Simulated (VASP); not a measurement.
# BaO (Fm-3m) in VASP: single point with r2SCAN

Aim: the single point of BaO with r2SCAN.

Everything below comes from runs of VASP 6.6.1. Logs are shortened: lines on timing, memory, paths and dates and some standing lists are left out, and cuts for length are marked.

### Step 1. The cell of the first run

The structure is cubic, space group Fm-3m (No. 225). Conventional cell: a = 5.544 Å, b = 5.544 Å, c = 5.544 Å, α = 90.00°, β = 90.00°, γ = 90.00°. Ba (site symmetry m-3m) has 6 O at 2.77 Å within 3.7 Å. Within 3.7 Å of O (site symmetry m-3m) lie 6 Ba at 2.77 Å.

### Step 2. Single point, r2SCAN

POSCAR reads:

```
BaO
1.0
    0.0000000000      2.7721139118      2.7721139118
    2.7721139118      0.0000000000      2.7721139118
    2.7721139118      2.7721139118      0.0000000000
Ba O
1 1
Direct
    0.0000000000      0.0000000000      0.0000000000
    0.5000000000      0.5000000000      0.5000000000
```

INCAR.step1 reads:

```
ALGO     = Normal         # electronic algorithm
EDIFF    = 1E-5           # SCF threshold, eV
ENCUT    = 1480           # plane-wave cutoff, eV
GGA      = PE             # functional
GGA_COMPAT= False        
ISMEAR   = 0              # smearing method
LASPH    = True           # aspherical terms in the spheres
LCHARG   = False          # write CHGCAR
LREAL    = False          # projectors in reciprocal space
LWAVE    = True           # write WAVECAR
NBANDS   = 15             # bands
NELM     = 120            # most SCF steps
PREC     = Accurate       # precision mode
SIGMA    = 0.01           # smearing width, eV
```

INCAR.step2 reads:

```
ALGO     = Normal         # electronic algorithm
EDIFF    = 1E-6           # SCF threshold, eV
ENCUT    = 1480           # plane-wave cutoff, eV
GGA_COMPAT= False        
ISIF     = 2              # what is computed and relaxed
ISMEAR   = 0              # smearing method
ISTART   = 1            
LASPH    = True           # aspherical terms in the spheres
LCHARG   = False          # write CHGCAR
LMIXTAU  = True         
LREAL    = False          # projectors in reciprocal space
LWAVE    = False          # write WAVECAR
METAGGA  = R2SCAN         # meta-GGA
NBANDS   = 15             # bands
NELM     = 120            # most SCF steps
PREC     = Accurate       # precision mode
SIGMA    = 0.01           # smearing width, eV
```

KPOINTS reads:

```
k-points
0
Gamma
  8 8 8
```

Potentials or basis: VASP PAW PBE potentials, release 64 (Ba_sv, O_h).

On the command line:

```
cat potpaw_PBE.64/Ba_sv/POTCAR potpaw_PBE.64/O_h/POTCAR > POTCAR
cp INCAR.step1 INCAR
mpirun -np 1 vasp_std > vasp.out
cp INCAR.step2 INCAR
mpirun -np 1 vasp_std > vasp.out
```

OUTCAR:

```text
EDIFF = 1E-6
   ENCUT = 1480
   ISIF = 2
   ISMEAR = 0
   ISTART = 1
   LASPH = True
   LREAL = False
   METAGGA = R2SCAN
   NELM = 120
   PREC = Accurate

 ion  position               nearest neighbor table
   1  0.000  0.000  0.000-   2 2.77   2 2.77   2 2.77   2 2.77   2 2.77   2 2.77
   2  0.500  0.500  0.500-   1 2.77   1 2.77   1 2.77   1 2.77   1 2.77   1 2.77

  LATTYP: Found a face centered cubic cell.
 ALAT       =     5.5442278236

  Lattice vectors:

 A1 = (   0.0000000000,   2.7721139118,   2.7721139118)
 A2 = (   2.7721139118,   0.0000000000,   2.7721139118)
 A3 = (   2.7721139118,   2.7721139118,   0.0000000000)

Analysis of symmetry for initial positions (statically):
=====================================================================
 Subroutine PRICEL returns:
 Original cell was already a primitive cell.

 Routine SETGRP: Setting up the symmetry group for a
 face centered cubic supercell.

 Subroutine GETGRP returns: Found 48 space group operations
 (whereof 48 operations were pure point group operations)
 out of a pool of 48 trial point group operations.

The static configuration has the point symmetry O_h .

Analysis of symmetry for dynamics (positions and initial velocities):
=====================================================================
 Subroutine PRICEL returns:
 Original cell was already a primitive cell.

 Routine SETGRP: Setting up the symmetry group for a
 face centered cubic supercell.

 Subroutine GETGRP returns: Found 48 space group operations
 (whereof 48 operations were pure point group operations)
 out of a pool of 48 trial point group operations.

The dynamic configuration has the point symmetry O_h .

 Subroutine INISYM returns: Found 48 space group operations
 (whereof 48 operations are pure point group operations),
 and found     1 'primitive' translations

----------------------------------------------------------------------------------------

                                     Primitive cell

  volume of cell :      42.6053

  direct lattice vectors                    reciprocal lattice vectors
     0.000000000  2.772113912  2.772113912    -0.180367768  0.180367768  0.180367768
     2.772113912  0.000000000  2.772113912     0.180367768 -0.180367768  0.180367768
     2.772113912  2.772113912  0.000000000     0.180367768  0.180367768 -0.180367768

  length of vectors
     3.920361091  3.920361091  3.920361091     0.312406139  0.312406139  0.312406139

  position of ions in fractional coordinates (direct lattice)
     0.000000000  0.000000000  0.000000000
     0.500000000  0.500000000  0.500000000

  ion indices of the primitive-cell ions
   primitive index   ion index
                 1           1
                 2           2

----------------------------------------------------------------------------------------

 KPOINTS: k-points

Automatic generation of k-mesh.
 Grid dimensions read from file:
 generate k-points for:    8    8    8

 Generating k-lattice:

  Cartesian coordinates                     Fractional coordinates (reciprocal lattice)
    -0.022545971  0.022545971  0.022545971     0.125000000  0.000000000  0.000000000
     0.022545971 -0.022545971  0.022545971     0.000000000  0.125000000  0.000000000
     0.022545971  0.022545971 -0.022545971     0.000000000  0.000000000  0.125000000

  Length of vectors
     0.039050767  0.039050767  0.039050767

  Shift w.r.t. Gamma in fractional coordinates (k-lattice)
     0.000000000  0.000000000  0.000000000

 Subroutine IBZKPT returns following result:
 ===========================================

 Found     29 irreducible k-points:

 Following reciprocal coordinates:
            Coordinates               Weight
  0.000000  0.000000  0.000000      1.000000
  0.125000  0.000000  0.000000      8.000000
  0.250000  0.000000  0.000000      8.000000
  0.375000  0.000000  0.000000      8.000000
  0.500000  0.000000  0.000000      4.000000
  0.125000  0.125000  0.000000      6.000000
[... 16 lines left out ...]
  0.500000  0.250000  0.125000     48.000000
 -0.375000  0.250000  0.125000     24.000000
 [... further k-points ...]
   k-points           NKPTS =     29   k-points in BZ     NKDIM =     29   number of bands    NBANDS=     15
   number of dos      NEDOS =    301   number of ions     NIONS =      2
   total plane-waves  NPLWV = 125000
   dimension x,y,z NGX =    50 NGY =   50 NGZ =   50
   dimension x,y,z NGXF=   100 NGYF=  100 NGZF=  100
   ions per type =               1   1
   NGX,Y,Z   is equivalent  to a cutoff of  21.20, 21.20, 21.20 a.u.
   NGXF,Y,Z  is equivalent  to a cutoff of  42.41, 42.41, 42.41 a.u.
 SYSTEM =  unknown system
   PREC   = accura    normal or accurate (medium, high low for compatibility)
   ISTART =      1    job   : 0-new  1-cont  2-samecut
   ICHARG =      0    charge: 1-file 2-atom 10-const
   ISPIN  =      1    spin polarized calculation?
   LNONCOLLINEAR =      F non collinear calculations
   LSORBIT =      F    spin-orbit coupling
   LASPH  =      T    aspherical Exc in radial PAW
   ENCUT  = 1480.0 eV 108.78 Ry   10.43 a.u.  12.30 12.30 12.30*2*pi/ulx,y,z
   NELM   =    120;   NELMIN=  2; NELMDL=  0     # of ELM steps
   EDIFF  = 0.1E-05   stopping-criterion for ELM
   LREAL  =      F    real-space projection
[... 7 lines left out ...]
   TEBEG  =    0.0;   TEEND  =   0.0 temperature during run
   PSTRESS=    0.0 pullay stress
   NELECT =      16.0000    total number of electrons
   NUPDOWN=      -1.0000    fix difference up-down
   EMIN   =  10.00;   EMAX   =-10.00  energy-range for DOS
   EFERMI =   0.00;   METHOD = LEGACY
   ISMEAR =     0;   SIGMA  =   0.01  broadening in eV -4-tet -1-fermi 0-gaus
   EFERMI_NEDOS =   21; number of points for ismear=-14 and -15
   IALGO  =     38    algorithm
   IMIX   =      4    mixing-type and parameters
     AMIX     =   0.40;   BMIX     =  1.00
     AMIX_MAG =   1.60;   BMIX_MAG =  1.00
  volume/ion in A,a.u.               =      21.30       143.76
  Fermi-wavevector in a.u.,A,eV,Ry     =   1.181119  2.231992 18.980709  1.395043
  Thomas-Fermi vector in A             =   2.317399
   LORBIT       =      0    0 simple, 1 ext, 2 COOP (PROOUT), +10 PAW based schemes
   METAGGA = R2SCAN    functional components
   LHFCALC =     F    Hartree Fock is set to
   AEXX    =    0.0000 exact exchange contribution
   IVDW    =     0    specifies the selected vdW correction
   LEPSILON=     F    determine dielectric tensor
   LRPA    =     F    only Hartree local field effects (RPA)
 non-spin polarized calculation
 Gauss-broadening in eV      SIGMA  =   0.01
  energy-cutoff  :     1480.00
  volume of cell :       42.61
 maximum number of plane-waves:      5577
 NGX is ok and might be reduce to    50

 number of electron      16.0000000 magnetization

 Free energy of the ion-electron system (eV)
  ---------------------------------------------------
  ext. energy  EPLUGINS =         0.00000000
  ---------------------------------------------------
  free energy    TOTEN  =       -37.83381065 eV

  energy without entropy =      -37.83381065  energy(sigma->0) =      -37.83381065

 E-fermi :   1.8661     XC(G=0): -10.1535

 val. band max:        1.8102284806   @ k =   0.5000   0.5000   0.0000
 cond. band min:       4.1302864137   @ k =   0.5000   0.5000   0.0000
 fundamental gap:      2.3200579331
 Fermi energy:         1.8660692668

 k-point     1 :       0.0000    0.0000    0.0000
  band No.  band energies     occupation
      1     -24.8653      2.00000
      2     -14.1643      2.00000
      3      -8.9512      2.00000
      4      -8.9512      2.00000
      5      -8.9512      2.00000
      6       1.4456      2.00000
      7       1.4456      2.00000
      8       1.4456      2.00000
      9       5.9265      0.00000
     10       6.9373      0.00000
     11       6.9373      0.00000
     12       6.9373      0.00000
     13       9.3738      0.00000
     14       9.3738      0.00000
     15      12.1875      0.00000

 k-point     2 :       0.1250    0.0000    0.0000
  band No.  band energies     occupation
      1     -24.8278      2.00000
      2     -14.2634      2.00000
      3      -8.9950      2.00000
      4      -8.9687      2.00000
      5      -8.9687      2.00000
      6       1.1328      2.00000
      7       1.2504      2.00000
      8       1.2504      2.00000
      9       6.5299      0.00000
     10       6.8219      0.00000
     11       7.2322      0.00000
     12       7.2322      0.00000
     13       9.7762      0.00000
     14       9.7762      0.00000
     15      13.1770      0.00000

 k-point     3 :       0.2500    0.0000    0.0000
  band No.  band energies     occupation
      1     -24.7351      2.00000
      2     -14.5044      2.00000
      3      -9.0936      2.00000
      4      -9.0100      2.00000
      5      -9.0100      2.00000
      6       0.5286      2.00000
      7       0.8304      2.00000
      8       0.8304      2.00000
      9       6.6695      0.00000
     10       8.0299      0.00000
     11       8.0299      0.00000
     12       8.1521      0.00000
     13      10.7807      0.00000
     14      10.7807      0.00000
     15      15.3126      0.00000

 k-point     4 :       0.3750    0.0000    0.0000
  band No.  band energies     occupation
      1     -24.6389      2.00000
      2     -14.7480      2.00000
      3      -9.1835      2.00000
      4      -9.0500      2.00000
      5      -9.0500      2.00000
      6       0.0348      2.00000
      7       0.4638      2.00000
      8       0.4638      2.00000
      9       6.9301      0.00000
     10       8.9960      0.00000
     11       8.9960      0.00000
     12       9.7763      0.00000
     13      12.0478      0.00000
     14      12.0478      0.00000
     15      16.3773      0.00000
[... 307 lines left out ...]
 k-point    22 :       0.3750    0.2500    0.1250
  band No.  band energies     occupation
      1     -24.6686      2.00000
      2     -14.5440      2.00000
      3      -9.3692      2.00000
      4      -9.2138      2.00000
      5      -9.0930      2.00000
      6       0.3715      2.00000
      7       0.8135      2.00000
      8       1.4058      2.00000
      9       5.8179      0.00000
     10       8.0509      0.00000
     11       8.9216      0.00000
     12       9.3220      0.00000
     13      11.0459      0.00000
     14      11.7726      0.00000
     15      16.7915      0.00000

 k-point    23 :       0.5000    0.2500    0.1250
  band No.  band energies     occupation
      1     -24.5930      2.00000
      2     -14.6538      2.00000
      3      -9.5546      2.00000
      4      -9.4375      2.00000
      5      -9.0793      2.00000
      6       0.3880      2.00000
      7       0.6232      2.00000
      8       1.2510      2.00000
      9       6.3236      0.00000
     10       8.2591      0.00000
     11       9.7307      0.00000
     12       9.8511      0.00000
     13      11.9755      0.00000
     14      13.4134      0.00000
     15      15.4609      0.00000

 k-point    24 :      -0.3750    0.2500    0.1250
  band No.  band energies     occupation
      1     -24.5611      2.00000
      2     -14.7003      2.00000
      3      -9.5921      2.00000
      4      -9.5659      2.00000
      5      -9.0732      2.00000
      6       0.2830      2.00000
      7       0.8823      2.00000
      8       0.9435      2.00000
      9       7.0513      0.00000
     10       7.6868      0.00000
     11      10.1776      0.00000
     12      10.2637      0.00000
     13      12.5355      0.00000
     14      14.2063      0.00000
     15      14.8361      0.00000

 [... further k-points ...]

------------------------ aborting loop because EDIFF is reached ----------------------------------------

  FORCE on cell =-STRESS in cart. coord.  units (eV):
  Direction    XX          YY          ZZ          XY          YZ          ZX
  --------------------------------------------------------------------------------------
  -------------------------------------------------------------------------------------
  Total        0.4292335      0.4292335      0.4292335      0.0000000     -0.0000000      0.0000000
  in kB       16.1413900     16.1413900     16.1413900      0.0000000     -0.0000000      0.0000000
  external PRESSURE =      16.1413900 kB  Pullay stress =       0.0000000 kB

 VOLUME and BASIS-vectors are now :
 -----------------------------------------------------------------------------
  energy-cutoff  :     1480.00
  volume of cell :       42.61
      direct lattice vectors                 reciprocal lattice vectors
     0.000000000  2.772113912  2.772113912    -0.180367768  0.180367768  0.180367768
     2.772113912  0.000000000  2.772113912     0.180367768 -0.180367768  0.180367768
     2.772113912  2.772113912  0.000000000     0.180367768  0.180367768 -0.180367768

 POSITION                                       TOTAL-FORCE (eV/Angst)
 -----------------------------------------------------------------------------------
      0.00000      0.00000      0.00000        -0.000000     -0.000000     -0.000000
      2.77211      2.77211      2.77211         0.000000      0.000000      0.000000
 -----------------------------------------------------------------------------------
    total drift:                                0.000000     -0.000000      0.000000

  FREE ENERGIE OF THE ION-ELECTRON SYSTEM (eV)
  ---------------------------------------------------
  free  energy   TOTEN  =       -37.8338106508 eV

  energy  without entropy=      -37.8338106508  energy(sigma->0) =      -37.83381065
```

It took 11 min on 1 thread of Intel Xeon Platinum 8259CL at 2.50GHz (Skylake/Cascade Lake), shared host; peak memory 0.45 GiB.

Results:

```
Free energy            : -37.8338 eV
Pressure               : 1.6 GPa
Band gap on the k mesh : 2.32 eV
```

Caveat: the PAW data sets were made with another functional, which shifts forces and pressure a little; spin-orbit coupling is left out, which moves the levels of the heavy elements. r2SCAN opens gaps a little over a GGA but as a rule still falls short of measured ones.
